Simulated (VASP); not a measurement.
A run of VASP 6.6.1 is set up as follows.

Contents of INCAR:

```
  ALGO = Normal
  EDIFF = 1E-6
  ENCUT = 520
  GGA = PE
  ISIF = 2
  ISMEAR = 0
  LASPH = True
  LCHARG = False
  LREAL = False
  LWAVE = False
  NBANDS = 42
  NELM = 80
  PREC = Accurate
  SIGMA = 0.01
```

Contents of KPOINTS:

```
k-points
0
Gamma
  6 6 6
```

POSCAR

```
VInC4N4
1.0
    6.0667608216      0.0000000000      0.0000000000
    0.0000000000      6.0667608216      0.0000000000
    0.0000000000      0.0000000000      6.0667608216
V In C N
1 1 4 4
Direct
    0.0000000000      0.0000000000      0.0000000000
    0.5000000000      0.5000000000      0.5000000000
    0.1892796946      0.1892796946      0.1892796946
    0.1892796946      0.8107203054      0.8107203054
    0.8107203054      0.1892796946      0.8107203054
    0.8107203054      0.8107203054      0.1892796946
    0.3022139144      0.3022139144      0.3022139144
    0.3022139144      0.6977860856      0.6977860856
    0.6977860856      0.3022139144      0.6977860856
    0.6977860856      0.6977860856      0.3022139144
```

Potentials or basis: VASP PAW PBE potentials, release 64 (V_sv, In_d, C, N).

Launch:

```sh
$ cat potpaw_PBE.64/V_sv/POTCAR potpaw_PBE.64/In_d/POTCAR potpaw_PBE.64/C/POTCAR potpaw_PBE.64/N/POTCAR > POTCAR
$ mpirun -np 1 vasp_std > vasp.out
```

(1) Predict the band gap on the k mesh.

(2) Estimate the largest force.

(3) Predict the pressure.

Answers

(1) 0.28 eV (least direct gap 0.38 eV).

(2) 0.287 eV/Å.

(3) 0.3 GPa.

Caveat: spin-orbit coupling is left out, which moves the levels of the heavy elements.

The PBE single point behind this (10 atoms in its input) took 2.3 min (wall time) on one MPI rank of AMD EPYC 9R45 (Zen 5). The host was shared with other jobs, which can slow a run.
